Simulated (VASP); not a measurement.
# NaSnS3 (Pm-3m) in VASP: single point with PBE+D4

Aim: the single point of NaSnS3 with PBE+D4.

Program: VASP 6.6.1. These are calculated values, not measurements. Logs are shortened: lines on timing, memory, paths and dates and some standing lists are left out, and cuts for length are marked.

**1. The cell of the first run**

Symmetry: Pm-3m, No. 221, cubic system. Conventional cell: a = 5.074 Å, b = 5.074 Å, c = 5.074 Å, α = 90.00°, β = 90.00°, γ = 90.00°. Within 4.7 Å of Na (site symmetry m-3m) lie 12 S at 3.59 Å and 8 Sn at 4.39 Å. Within 3.3 Å of Sn (site symmetry m-3m) lie 6 S at 2.54 Å. Within 3.3 Å of S (site symmetry 4/mmm) lie 2 Sn at 2.54 Å.

**2. Single point, PBE+D4**

Input file INCAR:

```
ALGO     = Normal         # electronic algorithm
EDIFF    = 1E-6           # SCF threshold, eV
ENCUT    = 500            # plane-wave cutoff, eV
GGA      = PE             # functional
GGA_COMPAT= False        
ISIF     = 2              # what is computed and relaxed
ISMEAR   = 0              # smearing method
IVDW     = 13             # dispersion correction
LASPH    = True           # aspherical terms in the spheres
LCHARG   = False          # write CHGCAR
LREAL    = False          # projectors in reciprocal space
LWAVE    = False          # write WAVECAR
NBANDS   = 28             # bands
NELM     = 120            # most SCF steps
PREC     = Accurate       # precision mode
SIGMA    = 0.1            # smearing width, eV
```

Input file KPOINTS:

```
k-points
0
Gamma
  12 12 12
```

Input file POSCAR:

```
NaSnS3
1.0
    5.0737331789      0.0000000000      0.0000000000
    0.0000000000      5.0737331789      0.0000000000
    0.0000000000      0.0000000000      5.0737331789
Na Sn S
1 1 3
Direct
    0.0000000000      0.0000000000      0.0000000000
    0.5000000000      0.5000000000      0.5000000000
    0.0000000000      0.5000000000      0.5000000000
    0.5000000000      0.0000000000      0.5000000000
    0.5000000000      0.5000000000      0.0000000000
```

Potentials or basis: VASP PAW PBE potentials, release 64 (Na_pv, Sn_d, S).

On the command line:

```sh
$ cat potpaw_PBE.64/Na_pv/POTCAR potpaw_PBE.64/Sn_d/POTCAR potpaw_PBE.64/S/POTCAR > POTCAR
$ mpirun -np 1 vasp_std > vasp.out
```

OUTCAR:

```text
EDIFF = 1E-6
   ENCUT = 500
   GGA = PE
   ISIF = 2
   ISMEAR = 0
   IVDW = 13
   LASPH = True
   LREAL = False
   NELM = 120
   PREC = Accurate

 ion  position               nearest neighbor table
   1  0.000  0.000  0.000-
   2  0.500  0.500  0.500-   3 2.54   4 2.54   5 2.54   5 2.54   4 2.54   3 2.54
   3  0.000  0.500  0.500-   2 2.54   2 2.54
   4  0.500  0.000  0.500-   2 2.54   2 2.54
   5  0.500  0.500  0.000-   2 2.54   2 2.54

  LATTYP: Found a simple cubic cell.
 ALAT       =     5.0737331789

  Lattice vectors:

 A1 = (   5.0737331789,   0.0000000000,   0.0000000000)
 A2 = (   0.0000000000,   5.0737331789,   0.0000000000)
 A3 = (   0.0000000000,   0.0000000000,   5.0737331789)

Analysis of symmetry for initial positions (statically):
=====================================================================
 Subroutine PRICEL returns:
 Original cell was already a primitive cell.

 Routine SETGRP: Setting up the symmetry group for a
 simple cubic supercell.

 Subroutine GETGRP returns: Found 48 space group operations
 (whereof 48 operations were pure point group operations)
 out of a pool of 48 trial point group operations.

The static configuration has the point symmetry O_h .

Analysis of symmetry for dynamics (positions and initial velocities):
=====================================================================
 Subroutine PRICEL returns:
 Original cell was already a primitive cell.

 Routine SETGRP: Setting up the symmetry group for a
 simple cubic supercell.

 Subroutine GETGRP returns: Found 48 space group operations
 (whereof 48 operations were pure point group operations)
 out of a pool of 48 trial point group operations.

The dynamic configuration has the point symmetry O_h .

 Subroutine INISYM returns: Found 48 space group operations
 (whereof 48 operations are pure point group operations),
 and found     1 'primitive' translations

----------------------------------------------------------------------------------------

                                     Primitive cell

  volume of cell :     130.6119

  direct lattice vectors                    reciprocal lattice vectors
     5.073733179  0.000000000  0.000000000     0.197093533  0.000000000  0.000000000
     0.000000000  5.073733179  0.000000000     0.000000000  0.197093533  0.000000000
     0.000000000  0.000000000  5.073733179     0.000000000  0.000000000  0.197093533

  length of vectors
     5.073733179  5.073733179  5.073733179     0.197093533  0.197093533  0.197093533

  position of ions in fractional coordinates (direct lattice)
     0.000000000  0.000000000  0.000000000
     0.500000000  0.500000000  0.500000000
     0.000000000  0.500000000  0.500000000
     0.500000000  0.000000000  0.500000000
     0.500000000  0.500000000  0.000000000

  ion indices of the primitive-cell ions
   primitive index   ion index
                 1           1
                 2           2
                 3           3
                 4           4
                 5           5

----------------------------------------------------------------------------------------

 KPOINTS: k-points

Automatic generation of k-mesh.
 Grid dimensions read from file:
 generate k-points for:   12   12   12

 Generating k-lattice:

  Cartesian coordinates                     Fractional coordinates (reciprocal lattice)
     0.016424461  0.000000000  0.000000000     0.083333333  0.000000000  0.000000000
     0.000000000  0.016424461  0.000000000     0.000000000  0.083333333  0.000000000
     0.000000000  0.000000000  0.016424461     0.000000000  0.000000000  0.083333333

  Length of vectors
     0.016424461  0.016424461  0.016424461

  Shift w.r.t. Gamma in fractional coordinates (k-lattice)
     0.000000000  0.000000000  0.000000000

 Subroutine IBZKPT returns following result:
 ===========================================

 Found     84 irreducible k-points:

 Following reciprocal coordinates:
            Coordinates               Weight
  0.000000  0.000000  0.000000      1.000000
  0.083333  0.000000  0.000000      6.000000
  0.166667  0.000000  0.000000      6.000000
  0.250000  0.000000  0.000000      6.000000
  0.333333  0.000000  0.000000      6.000000
  0.416667  0.000000  0.000000      6.000000
[... 16 lines left out ...]
  0.333333  0.333333  0.000000     12.000000
  0.416667  0.333333  0.000000     24.000000
 [... further k-points ...]
   k-points           NKPTS =     84   k-points in BZ     NKDIM =     84   number of bands    NBANDS=     28
   number of dos      NEDOS =    301   number of ions     NIONS =      5
   total plane-waves  NPLWV =  64000
   dimension x,y,z NGX =    40 NGY =   40 NGZ =   40
   dimension x,y,z NGXF=    80 NGYF=   80 NGZF=   80
   ions per type =               1   1   3
   NGX,Y,Z   is equivalent  to a cutoff of  13.11, 13.11, 13.11 a.u.
   NGXF,Y,Z  is equivalent  to a cutoff of  26.21, 26.21, 26.21 a.u.
 SYSTEM =  unknown system
   PREC   = accura    normal or accurate (medium, high low for compatibility)
   ISTART =      0    job   : 0-new  1-cont  2-samecut
   ICHARG =      2    charge: 1-file 2-atom 10-const
   ISPIN  =      1    spin polarized calculation?
   LNONCOLLINEAR =      F non collinear calculations
   LSORBIT =      F    spin-orbit coupling
   LASPH  =      T    aspherical Exc in radial PAW
   ENCUT  =  500.0 eV  36.75 Ry    6.06 a.u.   9.25  9.25  9.25*2*pi/ulx,y,z
   NELM   =    120;   NELMIN=  2; NELMDL= -5     # of ELM steps
   EDIFF  = 0.1E-05   stopping-criterion for ELM
   LREAL  =      F    real-space projection
   EDIFFG = 0.1E-04   stopping-criterion for IOM
   NSW    =      0    number of steps for IOM
   IBRION =     -1    ionic relax: 0-MD 1-quasi-New 2-CG
   NFREE  =      0    steps in history (QN), initial steepest desc. (CG)
   ISIF   =      2    stress and relaxation
   ISYM   =      2    0-nonsym 1-usesym 2-fastsym
   POTIM  = 0.5000    time-step for ionic-motion
   TEBEG  =    0.0;   TEEND  =   0.0 temperature during run
   PSTRESS=    0.0 pullay stress
   NELECT =      39.0000    total number of electrons
   NUPDOWN=      -1.0000    fix difference up-down
   EMIN   =  10.00;   EMAX   =-10.00  energy-range for DOS
   EFERMI =   0.00;   METHOD = LEGACY
   ISMEAR =     0;   SIGMA  =   0.10  broadening in eV -4-tet -1-fermi 0-gaus
   EFERMI_NEDOS =   21; number of points for ismear=-14 and -15
   IALGO  =     38    algorithm
   IMIX   =      4    mixing-type and parameters
     AMIX     =   0.40;   BMIX     =  1.00
     AMIX_MAG =   1.60;   BMIX_MAG =  1.00
  volume/ion in A,a.u.               =      26.12       176.28
  Fermi-wavevector in a.u.,A,eV,Ry     =   1.094214  2.067764 16.290299  1.197303
  Thomas-Fermi vector in A             =   2.230514
   LORBIT       =      0    0 simple, 1 ext, 2 COOP (PROOUT), +10 PAW based schemes
   GGA     = PE    functional components
   LHFCALC =     F    Hartree Fock is set to
   AEXX    =    0.0000 exact exchange contribution
   IVDW    =    13    specifies the selected vdW correction
   LEPSILON=     F    determine dielectric tensor
   LRPA    =     F    only Hartree local field effects (RPA)
 non-spin polarized calculation
 Gauss-broadening in eV      SIGMA  =   0.10
  energy-cutoff  :      500.00
  volume of cell :      130.61
 maximum number of plane-waves:      3362
 NGX is ok and might be reduce to    40

 number of electron      38.9999997 magnetization

 Free energy of the ion-electron system (eV)
  ---------------------------------------------------
  ext. energy  EPLUGINS =         0.00000000
  ---------------------------------------------------
  free energy    TOTEN  =       -18.22110124 eV

  energy without entropy =      -18.20022279  energy(sigma->0) =      -18.21066202

 E-fermi :   2.3218     XC(G=0):  -8.4452

 val. band max:        2.3154873826   @ k =   0.5000   0.2500   0.1667
 cond. band min:       2.3309748414   @ k =   0.3333   0.2500   0.2500
 fundamental gap:      0.0154874589
 Fermi energy:         2.3217761005

 k-point     1 :       0.0000    0.0000    0.0000
  band No.  band energies     occupation
      1     -21.1491      2.00000
      2     -21.1491      2.00000
      3     -21.1491      2.00000
      4     -19.0808      2.00000
      5     -19.0808      2.00000
      6     -18.9481      2.00000
[... 20 lines left out ...]
     27       9.0782      0.00000
     28      12.2046      0.00000

 k-point     2 :       0.0833    0.0000    0.0000
  band No.  band energies     occupation
      1     -21.1491      2.00000
      2     -21.1491      2.00000
      3     -21.1491      2.00000
      4     -19.0808      2.00000
      5     -19.0796      2.00000
      6     -18.9481      2.00000
[... 20 lines left out ...]
     27       9.1801      0.00000
     28      12.0602      0.00000

 k-point     3 :       0.1667    0.0000    0.0000
  band No.  band energies     occupation
      1     -21.1492      2.00000
      2     -21.1490      2.00000
      3     -21.1490      2.00000
      4     -19.0808      2.00000
      5     -19.0762      2.00000
      6     -18.9483      2.00000
[... 20 lines left out ...]
     27       9.4736      0.00000
     28      11.0292      0.00000

 k-point     4 :       0.2500    0.0000    0.0000
  band No.  band energies     occupation
      1     -21.1493      2.00000
      2     -21.1490      2.00000
      3     -21.1490      2.00000
      4     -19.0808      2.00000
      5     -19.0716      2.00000
      6     -18.9486      2.00000
[... 20 lines left out ...]
     27       9.9237      0.00000
     28       9.9424      0.00000

 k-point     5 :       0.3333    0.0000    0.0000
  band No.  band energies     occupation
      1     -21.1495      2.00000
      2     -21.1490      2.00000
      3     -21.1490      2.00000
      4     -19.0807      2.00000
      5     -19.0669      2.00000
      6     -18.9488      2.00000
[... 20 lines left out ...]
     27       9.5783      0.00000
     28      10.4671      0.00000

 k-point     6 :       0.4167    0.0000    0.0000
  band No.  band energies     occupation
      1     -21.1496      2.00000
      2     -21.1490      2.00000
      3     -21.1490      2.00000
      4     -19.0807      2.00000
      5     -19.0635      2.00000
      6     -18.9490      2.00000
[... 463 lines left out ...]
      5     -19.0599      2.00000
      6     -18.9495      2.00000
[... 20 lines left out ...]
     27       9.7042      0.00000
     28       9.7481      0.00000

 k-point    22 :       0.5000    0.2500    0.0000
  band No.  band energies     occupation
      1     -21.1496      2.00000
      2     -21.1493      2.00000
      3     -21.1490      2.00000
      4     -19.0749      2.00000
      5     -19.0587      2.00000
      6     -18.9496      2.00000
[... 20 lines left out ...]
     27       9.5869      0.00000
     28       9.6693      0.00000

 k-point    23 :       0.3333    0.3333    0.0000
  band No.  band energies     occupation
      1     -21.1494      2.00000
      2     -21.1494      2.00000
      3     -21.1490      2.00000
      4     -19.0739      2.00000
      5     -19.0598      2.00000
      6     -18.9496      2.00000
[... 20 lines left out ...]
     27       9.6407      0.00000
     28       9.8646      0.00000

 k-point    24 :       0.4167    0.3333    0.0000
  band No.  band energies     occupation
      1     -21.1495      2.00000
      2     -21.1494      2.00000
      3     -21.1490      2.00000
      4     -19.0731      2.00000
      5     -19.0570      2.00000
      6     -18.9498      2.00000
[... 20 lines left out ...]
     27       9.6341      0.00000
     28       9.7753      0.00000

 [... further k-points ...]

------------------------ aborting loop because EDIFF is reached ----------------------------------------

  DFT-D4 for vdW energy calculation

  Edisp (eV):   -1.25882

  FORCE on cell =-STRESS in cart. coord.  units (eV):
  Direction    XX          YY          ZZ          XY          YZ          ZX
  --------------------------------------------------------------------------------------
  -------------------------------------------------------------------------------------
  Total      -1.23631    -1.23631    -1.23631    -0.00000    -0.00000     0.00000
  in kB     -15.16546   -15.16546   -15.16546    -0.00000    -0.00000     0.00000
  external pressure =      -15.17 kB  Pullay stress =        0.00 kB

 VOLUME and BASIS-vectors are now :
 -----------------------------------------------------------------------------
  energy-cutoff  :      500.00
  volume of cell :      130.61
      direct lattice vectors                 reciprocal lattice vectors
     5.073733179  0.000000000  0.000000000     0.197093533  0.000000000  0.000000000
     0.000000000  5.073733179  0.000000000     0.000000000  0.197093533  0.000000000
     0.000000000  0.000000000  5.073733179     0.000000000  0.000000000  0.197093533

 POSITION                                       TOTAL-FORCE (eV/Angst)
 -----------------------------------------------------------------------------------
      0.00000      0.00000      0.00000         0.000000      0.000000      0.000000
      2.53687      2.53687      2.53687         0.000000      0.000000      0.000000
      0.00000      2.53687      2.53687         0.000000      0.000000      0.000000
      2.53687      0.00000      2.53687         0.000000      0.000000      0.000000
      2.53687      2.53687      0.00000         0.000000      0.000000      0.000000
 -----------------------------------------------------------------------------------
    total drift:                               -0.000000      0.000000     -0.000000

  FREE ENERGIE OF THE ION-ELECTRON SYSTEM (eV)
  ---------------------------------------------------
  free  energy   TOTEN  =       -19.4799172200 eV

  energy  without entropy=      -19.4590387714  energy(sigma->0) =      -19.46947800
```

Wall time 7.3 min (1 thread of Intel Xeon 8259CL, shared host); peak memory 0.42 GiB.

Results:

| Item | Value |
| --- | --- |
| Free energy | -19.4799 eV |
| Pressure | -1.5 GPa |
| Band gap on the k mesh | zero (an odd number of electrons rules out a gap without spin polarisation) |
| Dispersion energy per atom | -0.252 eV |

Caveat: spin-orbit coupling is left out, which moves the levels of the heavy elements; an odd number of electrons without spin polarisation forces a metal; a magnetic or distorted state may lie lower.
